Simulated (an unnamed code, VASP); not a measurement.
## Two plane-wave programs on AlGaN2

```xyz
4
Lattice="3.1385 0.0000 0.0000 0.0000 3.1385 0.0000 0.0000 0.0000 4.5108" Properties=species:S:1:pos:R:3 pbc="T T T"
Al    1.5693    1.5693    2.2554
Ga    0.0000    0.0000    0.0000
N     1.5693    0.0000    3.3352
N     0.0000    1.5693    1.1756
```

Change from the starting cell: strain along c alone, the other axes held, atoms relaxed: +2.0 %.

Alike in both runs: functional r2SCAN; k mesh 8 × 8 × 6; occupations gaussian, width 0.02 eV; no spin polarisation.

The unnamed code relaxed the structure, and its values are those at the end. VASP's run is a single point on that final structure, the one shown.

|  | VASP | unnamed code |
| --- | --- | --- |
| version | VASP 6.6.1 | unnamed code |
| potentials or method | VASP PAW PBE potentials, release 64 (Al, Ga_d, N_h) | scalar-relativistic, plane waves, PAW |
| plane-wave cutoff (eV) | 1460 | 500 |
| valence electrons in the cell | 26 | 26 |

VASP gave:

| Property | Result |
| --- | --- |
| gap on the k mesh at the Fermi level (eV) | 3.20 |
| least direct gap on the mesh (eV) | 3.20 |
| pressure (GPa) | -3.6 |
| rms of the force components (eV/Å) | 0.036 |

Problem. Which values does the unnamed code return?

Solution. gap on the k mesh at the Fermi level (eV): 3.19; least direct gap on the mesh (eV): 3.19; pressure (GPa): -3.9; rms of the force components (eV/Å): 0.000.

VASP's potentials were made for PBE, not for r2SCAN. The unnamed code's warnings: stress scf threshold loose.

Cost of the runs:

- unnamed code: 36 s of wall time on 1 thread of an Intel Xeon Platinum 8375C (Ice Lake), started by `dft run input.yaml --threads 1 --pin off --max-ram 2560MiB --backend cpu --events-out ev --progress --plain --runs-dir out`.

Each run was timed once on a host shared with other jobs, which can slow it. The unnamed code's time covers its whole relaxation, of 3 steps. The unnamed code was a development build. These times show the scale of the cost.
